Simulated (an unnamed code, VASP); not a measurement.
GaP in VASP and in the unnamed code

```
Ga P
1.0
     0.00341    2.72525    2.72525
     2.72525    0.00341    2.72525
     2.72866    2.72866    0.00000
Ga P
1 1
Direct
  0.00000 0.00000 0.00000
  0.75000 0.75000 0.75000
```

Change from the starting cell: strain +0.0025 x Voigt [0, 0, 0, 0, 0, 1], atoms carried along.

Alike in both runs: task single point; functional r2SCAN; k mesh 8 × 8 × 8; occupations gaussian, width 0.05 eV; no spin polarisation.

|  | VASP | unnamed code |
| --- | --- | --- |
| version | VASP 6.6.1 | unnamed code |
| potentials or method | VASP PAW PBE potentials, release 64 (Ga_d, P) | scalar-relativistic, plane waves, PAW |
| plane-wave cutoff (eV) | 520 | 500 |
| valence electrons in the cell | 18 | 18 |

```tsv
	VASP	unnamed code	unnamed code less VASP
gap on the k mesh at the Fermi level (eV)	1.90	1.89	-0.008
least direct gap on the mesh (eV)	2.34	2.36	+0.021
pressure (GPa)	0.0	0.0	+0.06
traceless stress, the component that is largest in VASP (GPa)	-0.24	-0.24	+0.004
rms of the force components (eV/Å)	0.011	0.011	+0.0001
```

VASP's potentials were made for PBE, not for r2SCAN. Atom by atom the forces differ by 0.000 eV/Å (rms over components). With one functional, cell and mesh, what is left measures potentials, basis and numerics.

Run times:

- unnamed code: 11 s of wall time on 1 thread of an Arm Neoverse V2, started by `dft run input.yaml --threads 1 --pin off --max-ram 2560MiB --backend cpu --events-out ev --progress --plain --runs-dir out`.

Each run was timed once on a host shared with other jobs, which can slow it. A run may also have computed things that aren't shown. The unnamed code was a development build.
